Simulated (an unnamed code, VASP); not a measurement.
**Sr2NbO2 in VASP and in the unnamed code**

```
Sr Nb O
1.0
     7.28467    0.00000    0.00000
    -3.64234    6.30871    0.00000
     0.00000    0.00000    4.34917
Sr Nb O
2 1 2
Direct
  0.33333 0.66667 0.00000
  0.66667 0.33333 0.00000
  0.00000 0.00000 0.00000
  0.33333 0.66667 0.50000
  0.66667 0.33333 0.50000
```

Alike in both runs: functional PBE; k mesh 6 × 6 × 10; occupations gaussian, width 0.1 eV; collinear spin.

The unnamed code relaxed the structure, and its values are those at the end. VASP's run is a single point on that final structure, the one shown.

```csv
,VASP,unnamed code
version,VASP 6.6.1,unnamed code
potentials or method,"VASP PAW PBE potentials, release 64 (Sr_sv, Nb_sv, O)","scalar-relativistic, plane waves, PAW"
plane-wave cutoff (eV),520,420
valence electrons in the cell,45,45
```

|  | VASP | unnamed code | unnamed code less VASP |
| --- | --- | --- | --- |
| gap on the k mesh at the Fermi level (eV) | none | none | - |
| pressure (GPa) | 0.3 | 0.0 | -0.31 |
| net moment per atom (μB) | 1.08 | 1.08 | -0.001 |
| size of the moment on the site where the two differ most (μB) | 2.81 | 3.92 | +1.114 |

Site moments also hang on the region over which each program counts them. A gap of «none» marks a metal or a gap that the smearing closes.

Run times:

- unnamed code: 172 s of wall time on 1 thread of an Intel Xeon Platinum 8259CL (Skylake/Cascade Lake), started by `dft run input.yaml --threads 1 --pin off --max-ram 2560MiB --backend cpu --events-out ev --progress --plain --runs-dir out`.

Each time is that of a single run on a shared host, so it is rough. The unnamed code's time covers its whole relaxation, of 4 steps. The unnamed code was a development build.
